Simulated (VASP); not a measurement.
Input of a VASP 6.6.1 run:

Contents of INCAR:

```
PREC = Accurate ; ENCUT = 600
EDIFF = 1E-6 ; ISMEAR = 0
SIGMA = 0.1 ; LREAL = False
LASPH = True ; NELM = 120
ALGO = Normal ; ISIF = 2
LWAVE = False ; LCHARG = False
GGA = PE ; NBANDS = 28
GGA_COMPAT = False
```

File KPOINTS:

```
regular mesh
0
Gamma
  16 16 16
```

The input POSCAR:

```
Sc2SiF2
1.0
   -1.7274414828      1.7274414828      6.0365466378
    1.7274414828     -1.7274414828      6.0365466378
    1.7274414828      1.7274414828     -6.0365466378
Sc Si F
2 1 2
Direct
    0.3694423107      0.3694423107      0.0000000000
    0.6305576893      0.6305576893      0.0000000000
    0.0000000000      0.0000000000      0.0000000000
    0.7500000000      0.2500000000      0.5000000000
    0.2500000000      0.7500000000      0.5000000000
```

Potentials or basis: VASP PAW PBE potentials, release 64 (Sc_sv, Si, F).

Launch:

```bash
$ cat potpaw_PBE.64/Sc_sv/POTCAR potpaw_PBE.64/Si/POTCAR potpaw_PBE.64/F/POTCAR > POTCAR
$ mpirun -np 1 vasp_std > vasp.out
```

Q: What does it give for the pressure?

A: 0.2 GPa.

Q: What does it give for the largest force?

A: 0.052 eV/Å.

Forces on the atoms (eV/Å):
```
Sc   0.000  0.000  0.052
Sc   0.000  0.000 -0.052
Si   0.000  0.000  0.000
F    0.000  0.000  0.000
F    0.000  0.000  0.000
```

Run time: a run of the PBE single point behind this (5 atoms in its input) needed 28 min on one MPI rank of Intel Xeon 6975P-C (Granite Rapids). The host was shared, so the time is rough.
